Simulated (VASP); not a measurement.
# LaAgS2: single point with PBE+D4

Crystal: LaAgS2.

```
Ag S La
1.0
     4.13002    0.00000    0.00000
     0.00000    4.13002    0.00000
     0.00000    0.00000    5.60490
Ag S La
1 2 1
Cartesian
  0.0000 0.0000 0.0000
  0.0000 0.0000 2.8024
  2.0650 2.0650 0.0000
  2.0650 2.0650 2.8024
```

```
Program                : VASP 6.6.1
Task                   : single point
Functional             : PBE
Dispersion             : D4
Potentials or basis    : VASP PAW PBE potentials, release 64 (Ag, S, La)
Cutoff                 : 500 eV
k mesh                 : 4 × 4 × 4
Occupations            : fermi-dirac, width 0.02 eV
Spin                   : no spin polarisation
Dipole correction      : no
Further INCAR settings : ALGO = Normal; EDIFF = 1e-06; NBANDS = 25
```

```
Pressure                   : -2.8 GPa
Band gap on the k mesh     : zero (bands 17 and 18 overlap by 0.15 eV)
Dispersion energy per atom : -0.371 eV
```

Stress tensor (GPa, compression positive):
```
-2.90  0.00  0.00
 0.00 -2.90  0.00
 0.00  0.00 -2.47
```

Levels at points of the mesh, in eV from the Fermi level:
```
           k point  band 14  band 15  band 16  band 17  band 18  band 19  band 20  band 21
(0.00, 0.00, 0.00)    -2.35    -1.50    -1.50    -1.29    -0.04     0.78     2.36     2.55
(0.50, 0.00, 0.00)    -3.08    -2.38    -1.12    -0.01     2.15     2.38     2.45     2.51
(0.50, 0.50, 0.00)    -2.89    -2.07    -2.07    -1.26     1.17     1.39     1.39     2.39
(0.00, 0.00, 0.50)    -1.92    -1.92    -1.91    -1.91    -0.07     2.35     2.54     2.54
(0.50, 0.00, 0.50)    -2.73    -2.39    -0.22     0.08     1.97     2.13     2.22     2.35
(0.50, 0.50, 0.50)    -2.87    -2.04    -2.04    -1.96     2.39     2.39     2.50     2.50
```

Wall time 79 s on 1 thread of Intel Xeon 8481C, on a shared host, peak memory 0.22 GiB.

Caveat: the k points lie up to 0.38 Å⁻¹ apart; semilocal functionals underestimate gaps, and a narrow one can read as zero; spin-orbit coupling is left out, which moves the levels of the heavy elements.
